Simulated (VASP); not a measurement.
# Cu in VASP: further runs

Runs on Cu. Level: PBE. Tasks: single point.

Program: VASP 6.6.1. These are calculated values, not measurements. Logs are shortened: lines on timing, memory, paths and dates and some standing lists are left out, and cuts for length are marked.

## Step 1: The cell of the first run

It takes space group I4/mmm (No. 139, tetragonal). The conventional cell has a = 2.515 Å, b = 2.515 Å, c = 3.724 Å, α = 90.00°, β = 90.00°, γ = 90.00°. Cu (site symmetry 4/mmm) has 12 Cu at 2.52 to 2.57 Å within 3.3 Å.

## Step 2: Single point, PBE (biaxial strain in the a-b plane: -2.0 %, then relaxed in part)

Input file INCAR:

```
ALGO = Fast
EDIFF = 1E-6
ENCUT = 520
GGA = PE
ISIF = 2
ISMEAR = 0
LASPH = T
LCHARG = T
LELF = T
LREAL = F
LVHAR = T
LWAVE = F
NBANDS = 18
NELM = 80
PREC = Accurate
SIGMA = 0.1
```

Input file KPOINTS:

```
k-points
0
Gamma
  20 20 14
```

Input file POSCAR:

```
Cu
1.0
    1.7786033770      1.7786033770      0.0000000000
   -1.7786033770      1.7786033770      0.0000000000
    0.0000000000      0.0000000000      3.7236686033
Cu
2
Direct
    0.0000000000      0.0000000000      0.0000000000
    0.5000000000      0.5000000000      0.5000000000
```

Potentials or basis: VASP PAW PBE potentials, release 64 (Cu).

Started as:

```console
$ cat potpaw_PBE.64/Cu/POTCAR > POTCAR
$ mpirun -np 1 vasp_std > vasp.out
```

OUTCAR:

```text
EDIFF = 1E-6
   ENCUT = 520
   GGA = PE
   ISIF = 2
   ISMEAR = 0
   LASPH = T
   LREAL = F
   NELM = 80
   PREC = Accurate

 ion  position               nearest neighbor table
   1  0.000  0.000  0.000-   2 2.57   2 2.57   2 2.57   2 2.57   2 2.57   2 2.57   2 2.57   2 2.57

   2  0.500  0.500  0.500-   1 2.57   1 2.57   1 2.57   1 2.57   1 2.57   1 2.57   1 2.57   1 2.57

  LATTYP: Found a simple tetragonal cell.
 ALAT       =     2.5153250178
 C/A-ratio  =     1.4803926240

  Lattice vectors:

 A1 = (   1.7786033770,   1.7786033770,   0.0000000000)
 A2 = (  -1.7786033770,   1.7786033770,   0.0000000000)
 A3 = (   0.0000000000,   0.0000000000,   3.7236686033)

Analysis of symmetry for initial positions (statically):
=====================================================================
 Subroutine PRICEL returns following result:

  LATTYP: Found a body centered tetragonal cell.
 ALAT       =     2.5153250178
 C/A-ratio  =     1.4803926240

  Lattice vectors:

 A1 = (   1.7786033770,   0.0000000000,  -1.8618343016)
 A2 = (  -1.7786033770,   0.0000000000,  -1.8618343017)
 A3 = (   0.0000000000,   1.7786033770,   1.8618343017)

   2 primitive cells build up your supercell.

 Routine SETGRP: Setting up the symmetry group for a
 simple tetragonal supercell.

 Subroutine GETGRP returns: Found 16 space group operations
 (whereof 16 operations were pure point group operations)
 out of a pool of 16 trial point group operations.

The static configuration has the point symmetry D_4h.

Analysis of symmetry for dynamics (positions and initial velocities):
=====================================================================
 Subroutine PRICEL returns following result:

  LATTYP: Found a body centered tetragonal cell.
 ALAT       =     2.5153250178
 C/A-ratio  =     1.4803926240

  Lattice vectors:

 A1 = (   1.7786033770,   0.0000000000,  -1.8618343016)
 A2 = (  -1.7786033770,   0.0000000000,  -1.8618343017)
 A3 = (   0.0000000000,   1.7786033770,   1.8618343017)

   2 primitive cells build up your supercell.

 Routine SETGRP: Setting up the symmetry group for a
 simple tetragonal supercell.

 Subroutine GETGRP returns: Found 16 space group operations
 (whereof 16 operations were pure point group operations)
 out of a pool of 16 trial point group operations.

The dynamic configuration has the point symmetry D_4h.

 Subroutine INISYM returns: Found 16 space group operations
 (whereof 16 operations are pure point group operations),
 and found     2 'primitive' translations

----------------------------------------------------------------------------------------

                                     Primitive cell

  volume of cell :      11.7796

  direct lattice vectors                    reciprocal lattice vectors
     1.778603377  0.000000000 -1.861834302     0.281119448  0.281119448 -0.268552362
    -1.778603377  0.000000000 -1.861834302    -0.281119448  0.281119448 -0.268552362
     0.000000000  1.778603377  1.861834302     0.000000000  0.562238897  0.000000000

  length of vectors
     2.574850858  2.574850858  2.574850858     0.479767297  0.479767297  0.562238897

  position of ions in fractional coordinates (direct lattice)
     0.000000000  0.000000000  0.000000000

  ion indices of the primitive-cell ions
   primitive index   ion index
                 1           1

----------------------------------------------------------------------------------------

 KPOINTS: k-points

Automatic generation of k-mesh.
 Grid dimensions read from file:
 generate k-points for:   20   20   14

 Generating k-lattice:

  Cartesian coordinates                     Fractional coordinates (reciprocal lattice)
     0.014055972  0.014055972  0.000000000     0.050000000  0.000000000  0.000000000
    -0.014055972  0.014055972  0.000000000     0.000000000  0.050000000  0.000000000
     0.000000000  0.000000000  0.019182312     0.000000000  0.000000000  0.071428571

  Length of vectors
     0.019878147  0.019878147  0.019182312

  Shift w.r.t. Gamma in fractional coordinates (k-lattice)
     0.000000000  0.000000000  0.000000000

 Subroutine IBZKPT returns following result:
 ===========================================

 Found    528 irreducible k-points:

 Following reciprocal coordinates:
            Coordinates               Weight
  0.000000  0.000000  0.000000      1.000000
  0.050000  0.000000  0.000000      4.000000
  0.100000  0.000000  0.000000      4.000000
  0.150000  0.000000  0.000000      4.000000
  0.200000  0.000000  0.000000      4.000000
  0.250000  0.000000  0.000000      4.000000
[... 16 lines left out ...]
  0.150000  0.100000  0.000000      8.000000
  0.200000  0.100000  0.000000      8.000000
 [... further k-points ...]
   k-points           NKPTS =    528   k-points in BZ     NKDIM =    528   number of bands    NBANDS=     18
   number of dos      NEDOS =    301   number of ions     NIONS =      2
   total plane-waves  NPLWV =  11200
   dimension x,y,z NGX =    20 NGY =   20 NGZ =   28
   dimension x,y,z NGXF=    40 NGYF=   40 NGZF=   56
   ions per type =               2
   NGX,Y,Z   is equivalent  to a cutoff of  13.22, 13.22, 12.50 a.u.
   NGXF,Y,Z  is equivalent  to a cutoff of  26.44, 26.44, 25.00 a.u.
 SYSTEM =  unknown system
   PREC   = accura    normal or accurate (medium, high low for compatibility)
   ISTART =      0    job   : 0-new  1-cont  2-samecut
   ICHARG =      2    charge: 1-file 2-atom 10-const
   ISPIN  =      1    spin polarized calculation?
   LNONCOLLINEAR =      F non collinear calculations
   LSORBIT =      F    spin-orbit coupling
   LASPH  =      T    aspherical Exc in radial PAW
   ENCUT  =  520.0 eV  38.22 Ry    6.18 a.u.   4.68  4.68  6.92*2*pi/ulx,y,z
   NELM   =     80;   NELMIN=  2; NELMDL= -5     # of ELM steps
   EDIFF  = 0.1E-05   stopping-criterion for ELM
   LREAL  =      F    real-space projection
   EDIFFG = 0.1E-04   stopping-criterion for IOM
   NSW    =      0    number of steps for IOM
   IBRION =     -1    ionic relax: 0-MD 1-quasi-New 2-CG
   NFREE  =      0    steps in history (QN), initial steepest desc. (CG)
   ISIF   =      2    stress and relaxation
   ISYM   =      2    0-nonsym 1-usesym 2-fastsym
   POTIM  = 0.5000    time-step for ionic-motion
   TEBEG  =    0.0;   TEEND  =   0.0 temperature during run
   PSTRESS=    0.0 pullay stress
   NELECT =      22.0000    total number of electrons
   NUPDOWN=      -1.0000    fix difference up-down
   EMIN   =  10.00;   EMAX   =-10.00  energy-range for DOS
   EFERMI =   0.00;   METHOD = LEGACY
   ISMEAR =     0;   SIGMA  =   0.10  broadening in eV -4-tet -1-fermi 0-gaus
   EFERMI_NEDOS =   21; number of points for ismear=-14 and -15
   IALGO  =     68    algorithm
   IMIX   =      4    mixing-type and parameters
     AMIX     =   0.40;   BMIX     =  1.00
     AMIX_MAG =   1.60;   BMIX_MAG =  1.00
  volume/ion in A,a.u.               =      11.78        79.49
  Fermi-wavevector in a.u.,A,eV,Ry     =   1.600157  3.023859 34.837758  2.560503
  Thomas-Fermi vector in A             =   2.697337
   LORBIT       =      0    0 simple, 1 ext, 2 COOP (PROOUT), +10 PAW based schemes
   GGA     = PE    functional components
   LHFCALC =     F    Hartree Fock is set to
   AEXX    =    0.0000 exact exchange contribution
   IVDW    =     0    specifies the selected vdW correction
   LEPSILON=     F    determine dielectric tensor
   LRPA    =     F    only Hartree local field effects (RPA)
 non-spin polarized calculation
 RMM-DIIS sequential band-by-band and
 Gauss-broadening in eV      SIGMA  =   0.10
  energy-cutoff  :      520.00
  volume of cell :       23.56
 maximum number of plane-waves:       665
 NGX is ok and might be reduce to    20

 number of electron      22.0000018 magnetization

 Free energy of the ion-electron system (eV)
  ---------------------------------------------------
  ext. energy  EPLUGINS =         0.00000000
  ---------------------------------------------------
  free energy    TOTEN  =        -7.44580394 eV

  energy without entropy =       -7.44214111  energy(sigma->0) =       -7.44397252

 E-fermi :   7.6196     XC(G=0): -12.7411

 val. band max:        7.6191059034   @ k =   0.1000   0.1000   0.2143
 cond. band min:       7.6198370994   @ k =   0.3000   0.2500   0.5000
 fundamental gap:      0.0007311959
 Fermi energy:         7.6195583742

 k-point     1 :       0.0000    0.0000    0.0000
  band No.  band energies     occupation
      1      -1.7529      2.00000
      2       2.6800      2.00000
      3       3.1943      2.00000
      4       4.4322      2.00000
      5       4.6609      2.00000
      6       4.6609      2.00000
[... 10 lines left out ...]
     17      28.6098      0.00000
     18      30.2731      0.00000

 k-point     2 :       0.0500    0.0000    0.0000
  band No.  band energies     occupation
      1      -1.6900      2.00000
      2       2.7109      2.00000
      3       3.2121      2.00000
      4       4.4483      2.00000
      5       4.6438      2.00000
      6       4.6714      2.00000
[... 10 lines left out ...]
     17      29.0725      0.00000
     18      29.9717      0.00000

 k-point     3 :       0.1000    0.0000    0.0000
  band No.  band energies     occupation
      1      -1.5025      2.00000
      2       2.8000      2.00000
      3       3.2646      2.00000
      4       4.4931      2.00000
      5       4.5943      2.00000
      6       4.7022      2.00000
[... 10 lines left out ...]
     17      28.9007      0.00000
     18      30.2461      0.00000

 k-point     4 :       0.1500    0.0000    0.0000
  band No.  band energies     occupation
      1      -1.1938      2.00000
      2       2.9371      2.00000
      3       3.3488      2.00000
      4       4.5175      2.00000
      5       4.5550      2.00000
      6       4.7526      2.00000
[... 375 lines left out ...]
      4       4.5125      2.00000
      5       4.5618      2.00000
      6       4.7601      2.00000
[... 10 lines left out ...]
     17      28.8903      0.00000
     18      29.8099      0.00000

 k-point    23 :       0.1500    0.1000    0.0000
  band No.  band energies     occupation
      1      -0.9493      2.00000
      2       3.0403      2.00000
      3       3.4265      2.00000
      4       4.4303      2.00000
      5       4.6334      2.00000
      6       4.8172      2.00000
[... 10 lines left out ...]
     17      28.3964      0.00000
     18      29.6217      0.00000

 k-point    24 :       0.2000    0.1000    0.0000
  band No.  band energies     occupation
      1      -0.5312      2.00000
      2       3.1966      2.00000
      3       3.5395      2.00000
      4       4.3312      2.00000
      5       4.6993      2.00000
      6       4.7943      2.00000
[... 10 lines left out ...]
     17      26.6755      0.00000
     18      30.0250      0.00000

 [... further k-points ...]
[... 5 lines left out ...]
  --------------------------------------------------------------------------------------
  -------------------------------------------------------------------------------------
  Total        0.6560860      0.6560860      0.1622999      0.0000000      0.0000000      0.0000000
  in kB       44.6182071     44.6182071     11.0374681      0.0000000      0.0000000      0.0000000
  external PRESSURE =      33.4246274 kB  Pullay stress =       0.0000000 kB

 VOLUME and BASIS-vectors are now :
 -----------------------------------------------------------------------------
  energy-cutoff  :      520.00
  volume of cell :       23.56
      direct lattice vectors                 reciprocal lattice vectors
     1.778603377  1.778603377  0.000000000     0.281119448  0.281119448  0.000000000
    -1.778603377  1.778603377  0.000000000    -0.281119448  0.281119448  0.000000000
     0.000000000  0.000000000  3.723668603     0.000000000  0.000000000  0.268552362

 POSITION                                       TOTAL-FORCE (eV/Angst)
 -----------------------------------------------------------------------------------
      0.00000      0.00000      0.00000        -0.000000      0.000000      0.000000
      0.00000      1.77860      1.86183         0.000000     -0.000000     -0.000000
 -----------------------------------------------------------------------------------
    total drift:                               -0.000000      0.000000      0.000000

  FREE ENERGIE OF THE ION-ELECTRON SYSTEM (eV)
  ---------------------------------------------------
  free  energy   TOTEN  =        -7.4458039353 eV

  energy  without entropy=       -7.4421411106  energy(sigma->0) =       -7.44397252
```

It took 6 min on 1 thread of AMD EPYC 7R43 (Zen 3), shared host; peak memory 0.24 GiB.

Results:

```yaml
Free_energy: -7.4458 eV
Pressure: 3.3 GPa
Band_gap_on_the_k_mesh: zero (bands 11 and 12 overlap by 8.13 eV)
```

Caveat: the cell differs from its parent crystal (biaxial strain in the a-b plane: -2.0 %, then relaxed in part); the cell stands under pressure.

[end of part 1 of 2]
